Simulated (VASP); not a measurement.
# Ti4H in VASP: relaxation of the atoms with PBE

Aim: the relaxation of the atoms of Ti4H with PBE.

Program: VASP 6.6.1. These are calculated values, not measurements. Logs are shortened: lines on timing, memory, paths and dates and some standing lists are left out, and cuts for length are marked.

**1. The cell of the first run**

The cell holds a slab with vacuum, 5 atoms: a = 3.255 Å, b = 3.255 Å, c = 20.179 Å, α = 90.00°, β = 90.00°, γ = 90.00°.

**2. Relaxation of the atoms, PBE**

Contents of INCAR:

```
ALGO     = Normal         # electronic algorithm
DIPOL    = 0.5 0.5 0.358
EDIFF    = 1E-7           # SCF threshold, eV
EDIFFG   = -0.025         # ionic threshold
ENCUT    = 520            # plane-wave cutoff, eV
GGA      = PE             # functional
IBRION   = 2              # ionic algorithm
IDIPOL   = 3            
ISIF     = 2              # what is computed and relaxed
ISMEAR   = 0              # smearing method
LASPH    = True           # aspherical terms in the spheres
LCHARG   = False          # write CHGCAR
LDIPOL   = True         
LREAL    = False          # projectors in reciprocal space
LWAVE    = False          # write WAVECAR
NELM     = 80             # most SCF steps
NSW      = 36             # ionic steps
PREC     = Accurate       # precision mode
SIGMA    = 0.1            # smearing width, eV
```

Contents of KPOINTS:

```
k-points
0
Gamma
  8 8 1
```

Contents of POSCAR:

```
Ti4H
1.0
    3.2553359259      0.0000000000      0.0000000000
    0.0000000000      3.2553359259      0.0000000000
    0.0000000000      0.0000000000     20.1793674375
Ti H
4 1
Selective dynamics
Direct
    0.5000000000      0.5000000000      0.1982222690  F F F
    0.0000000000      0.0000000000      0.2788822782  F F F
    0.5000000000      0.5000000000      0.3551865247  F F F
    0.0000000000      0.0000000000      0.4301109767  F F F
    0.0000000000      0.0000000000      0.5252576658  F F T
```

Potentials or basis: VASP PAW PBE potentials, release 64 (Ti_sv, H).

Command:

```sh
cat potpaw_PBE.64/Ti_sv/POTCAR potpaw_PBE.64/H/POTCAR > POTCAR
mpirun -np 1 vasp_std > vasp.out
```

OUTCAR:

```text
EDIFF = 1E-7
   EDIFFG = -0.025
   ENCUT = 520
   GGA = PE
   IBRION = 2
   ISIF = 2
   ISMEAR = 0
   LASPH = True
   LREAL = False
   NELM = 80
   NSW = 36
   PREC = Accurate

 ion  position               nearest neighbor table
   1  0.500  0.500  0.198-   2 2.82   2 2.82   2 2.82   2 2.82
   2  0.000  0.000  0.279-   3 2.77   3 2.77   3 2.77   3 2.77   1 2.82   1 2.82   1 2.82   1 2.82

   3  0.500  0.500  0.355-   4 2.75   4 2.75   4 2.75   4 2.75   2 2.77   2 2.77   2 2.77   2 2.77

   4  0.000  0.000  0.430-   3 2.75   3 2.75   3 2.75   3 2.75
   5  0.000  0.000  0.525-

  LATTYP: Found a simple tetragonal cell.
 ALAT       =     3.2553359259
 C/A-ratio  =     6.1988587036

  Lattice vectors:

 A1 = (   3.2553359259,   0.0000000000,   0.0000000000)
 A2 = (   0.0000000000,   3.2553359259,   0.0000000000)
 A3 = (   0.0000000000,   0.0000000000,  20.1793674375)

Analysis of symmetry for initial positions (statically):
=====================================================================
 Subroutine PRICEL returns:
 Original cell was already a primitive cell.

 Routine SETGRP: Setting up the symmetry group for a
 simple tetragonal supercell.

 Subroutine GETGRP returns: Found  8 space group operations
 (whereof  8 operations were pure point group operations)
 out of a pool of 16 trial point group operations.

The static configuration has the point symmetry C_4v.

Analysis of symmetry for dynamics (positions and initial velocities):
=====================================================================
 Subroutine PRICEL returns:
 Original cell was already a primitive cell.

 Routine SETGRP: Setting up the symmetry group for a
 simple tetragonal supercell.

 Subroutine GETGRP returns: Found  8 space group operations
 (whereof  8 operations were pure point group operations)
 out of a pool of 16 trial point group operations.

The dynamic configuration has the point symmetry C_4v.

Analysis of constrained symmetry for selective dynamics:
=====================================================================
 Subroutine PRICEL returns:
 Original cell was already a primitive cell.

 Routine SETGRP: Setting up the symmetry group for a
 simple tetragonal supercell.

 Subroutine GETGRP returns: Found  8 space group operations
[... 110 lines left out ...]
   NELECT =      49.0000    total number of electrons
   NUPDOWN=      -1.0000    fix difference up-down
   EMIN   =  10.00;   EMAX   =-10.00  energy-range for DOS
   EFERMI =   0.00;   METHOD = LEGACY
   ISMEAR =     0;   SIGMA  =   0.10  broadening in eV -4-tet -1-fermi 0-gaus
   EFERMI_NEDOS =   21; number of points for ismear=-14 and -15
   IALGO  =     38    algorithm
   IMIX   =      4    mixing-type and parameters
     AMIX     =   0.40;   BMIX     =  1.00
     AMIX_MAG =   1.60;   BMIX_MAG =  1.00
  volume/ion in A,a.u.               =      42.77       288.62
  Fermi-wavevector in a.u.,A,eV,Ry     =   1.001783  1.893096 13.654397  1.003570
  Thomas-Fermi vector in A             =   2.134228
   LORBIT       =      0    0 simple, 1 ext, 2 COOP (PROOUT), +10 PAW based schemes
   GGA     = PE    functional components
   LHFCALC =     F    Hartree Fock is set to
   AEXX    =    0.0000 exact exchange contribution
   IVDW    =     0    specifies the selected vdW correction
   LEPSILON=     F    determine dielectric tensor
   LRPA    =     F    only Hartree local field effects (RPA)
 conjugate gradient relaxation of ions
 non-spin polarized calculation
 Gauss-broadening in eV      SIGMA  =   0.10
  energy-cutoff  :      520.00
  volume of cell :      213.85
 maximum number of plane-waves:      5808
   NGX = 13   NGY = 13   NGZ = 75

 dipolmoment           0.000000      0.000000     -0.179158 electrons x Angstroem

--------------------------------------- Ionic step        1  -------------------------------------------

 number of electron      49.0000023 magnetization

 Free energy of the ion-electron system (eV)
  ---------------------------------------------------
  ext. energy  EPLUGINS =         0.00000000
  ---------------------------------------------------
  free energy    TOTEN  =       -31.51148294 eV

  energy without entropy =      -31.46447289  energy(sigma->0) =      -31.48797792

------------------------ aborting loop because EDIFF is reached ----------------------------------------

  FORCE on cell =-STRESS in cart. coord.  units (eV):
  Direction    XX          YY          ZZ          XY          YZ          ZX
  --------------------------------------------------------------------------------------
  -------------------------------------------------------------------------------------
  Total       -2.0004784     -2.0004784     -2.4941175      0.0000000     -0.0000000      0.0000000
  in kB      -14.9880548    -14.9880548    -18.6865156      0.0000000     -0.0000000      0.0000000
  external PRESSURE =     -16.2208751 kB  Pullay stress =       0.0000000 kB
[... 143 lines left out ...]
--------------------------------------- Ionic step        5  -------------------------------------------

 number of electron      49.0000022 magnetization

 dipolmoment           0.000000      0.000000      0.214390 electrons x Angstroem

 Free energy of the ion-electron system (eV)
  ---------------------------------------------------
  ext. energy  EPLUGINS =         0.00000000
  ---------------------------------------------------
  free energy    TOTEN  =       -31.62381849 eV

  energy without entropy =      -31.58013986  energy(sigma->0) =      -31.60197917

 E-fermi :  -0.6747     XC(G=0):  -4.9000

 val. band max:       -0.6772954519   @ k =   0.3750   0.0000   0.0000
 cond. band min:      -0.6692729314   @ k =   0.3750   0.3750   0.0000
 fundamental gap:      0.0080225205
 Fermi energy:        -0.6746710074

 k-point     1 :       0.0000    0.0000    0.0000
  band No.  band energies     occupation
      1     -57.7409      2.00000
      2     -57.3005      2.00000
      3     -57.0134      2.00000
      4     -56.8118      2.00000
      5     -34.0902      2.00000
      6     -33.8995      2.00000
[... 469 lines left out ...]
     28       1.2424      0.00000
     29       1.2424      0.00000

------------------------ aborting loop because EDIFF is reached ----------------------------------------

 vacuum level on the upper side and lower side of the slab       (xc-potential included)         1.775        -1.865

  FORCE on cell =-STRESS in cart. coord.  units (eV):
  Direction    XX          YY          ZZ          XY          YZ          ZX
  --------------------------------------------------------------------------------------
  -------------------------------------------------------------------------------------
  Total       -1.7293246     -1.7293246     -0.3172001      0.0000000     -0.0000000      0.0000000
  in kB      -12.9565070    -12.9565070     -2.3765379      0.0000000     -0.0000000      0.0000000
  external PRESSURE =      -9.4298507 kB  Pullay stress =       0.0000000 kB
[... 20 lines left out ...]
  FREE ENERGIE OF THE ION-ELECTRON SYSTEM (eV)
  ---------------------------------------------------
  free  energy   TOTEN  =       -31.6238184869 eV

  energy  without entropy=      -31.5801398612  energy(sigma->0) =      -31.60197917

 reached required accuracy - stopping structural energy minimisation

 vacuum level on the upper side and lower side of the slab         6.172         2.427
```

OSZICAR:

```text
N       E                     dE             d eps       ncg     rms          rms(c)
DAV:   1     0.549082458870E+03    0.54908E+03   -0.26630E+04  1070   0.164E+03
DAV:   2     0.423849238013E+02   -0.50670E+03   -0.49752E+03   905   0.512E+02
DAV:   3    -0.254467469798E+02   -0.67832E+02   -0.65787E+02  1484   0.158E+02
DAV:   4    -0.376669724095E+02   -0.12220E+02   -0.12102E+02  1340   0.563E+01
[... 98 lines left out ...]
DAV:   4    -0.316238219188E+02    0.62535E-05   -0.81652E-05  1207   0.709E-02    0.168E-02
DAV:   5    -0.316238204876E+02    0.14311E-05   -0.37192E-05  1146   0.548E-02    0.114E-02
DAV:   6    -0.316238193389E+02    0.11488E-05   -0.21652E-05  1178   0.411E-02    0.730E-03
DAV:   7    -0.316238184764E+02    0.86248E-06   -0.70874E-06  1105   0.272E-02    0.178E-03
DAV:   8    -0.316238184869E+02   -0.10476E-07   -0.61894E-07   946   0.819E-03
   5 F= -.31623818E+02 E0= -.31601979E+02  d E =-.112336E+00
```

It took 3.9 min on 1 thread of Intel Xeon 6975P-C (Granite Rapids), shared host; peak memory 0.33 GiB.

Results:

| Item | Value |
| --- | --- |
| Free energy | -31.6238 eV |
| Energy gained by relaxing | 22.5 meV/atom |
| Ionic steps | 5 |
| Band gap on the k mesh | zero (an odd number of electrons rules out a gap without spin polarisation) |

Step by step:
```
step  energy change (eV)  largest force on free atoms (eV/Å)  pressure (GPa)
   1              0.0000                              1.0631           -1.62
   2             -0.0496                              0.8597           -1.46
   3             -0.1119                              0.0860           -0.90
   4             -0.1123                              0.0288           -0.96
   5             -0.1123                              0.0024           -0.94
```

Final structure:
```yaml
crystal:
  lattice:
    - [3.25534, 0.00000, 0.00000]
    - [0.00000, 3.25534, 0.00000]
    - [0.00000, 0.00000, 20.17937]
  atoms:
    - { symbol: Ti, position: [0.50000, 0.50000, 0.19822] }
    - { symbol: Ti, position: [0.00000, 0.00000, 0.27888] }
    - { symbol: Ti, position: [0.50000, 0.50000, 0.35519] }
    - { symbol: Ti, position: [0.00000, 0.00000, 0.43011] }
    - { symbol: H, position: [0.00000, 0.00000, 0.51618] }
```
